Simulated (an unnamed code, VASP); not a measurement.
Two plane-wave programs on SnSe2

```
Sn Se
1.0
     3.95025    0.00000    0.00000
    -1.97512    3.42102    0.00000
     0.00000    0.00000   30.06503
Sn Se
1 2
Direct
  0.00000 0.00000 0.29935
  0.33333 0.66667 0.35042
  0.66667 0.33333 0.24828
```

Change from the starting cell: hydrostatic strain +3.0%.

Alike in both runs: task single point; functional HSE06; k mesh 6 × 6 × 1; no spin polarisation.

|  | VASP | unnamed code |
| --- | --- | --- |
| version | VASP 6.6.1 | unnamed code |
| potentials or method | VASP PAW PBE potentials, release 64 (Sn_d, Se) | plane waves, PAW |
| plane-wave cutoff (eV) | 400 | 420 |
| occupations | gaussian, width 0.01 eV | fixed |
| valence electrons in the cell | 26 | 46 |

The unnamed code gave:

```
gap on the k mesh at the Fermi level (eV) : 1.59
rms of the force components (eV/Å)        : 0.075
```

Q: What did VASP give for the same quantities?

A: gap on the k mesh at the Fermi level (eV): 1.59; rms of the force components (eV/Å): 0.083.

Atom by atom the forces differ by 0.007 eV/Å (rms over components). VASP's potentials hold 26 valence electrons a cell and the unnamed code's 46, so a difference there can come from the potentials and not from the codes. The unnamed code's warnings: stress exchange threshold loose, stress scf threshold loose.

Time and hardware:

- unnamed code: 64 s of wall time on 1 NVIDIA H100 GPU, with 2 threads of an AMD EPYC 7R13 (Zen 3).

Each time is that of a single run on a shared host, so it is rough. A time includes anything else that the run computed. The unnamed code was a development build.
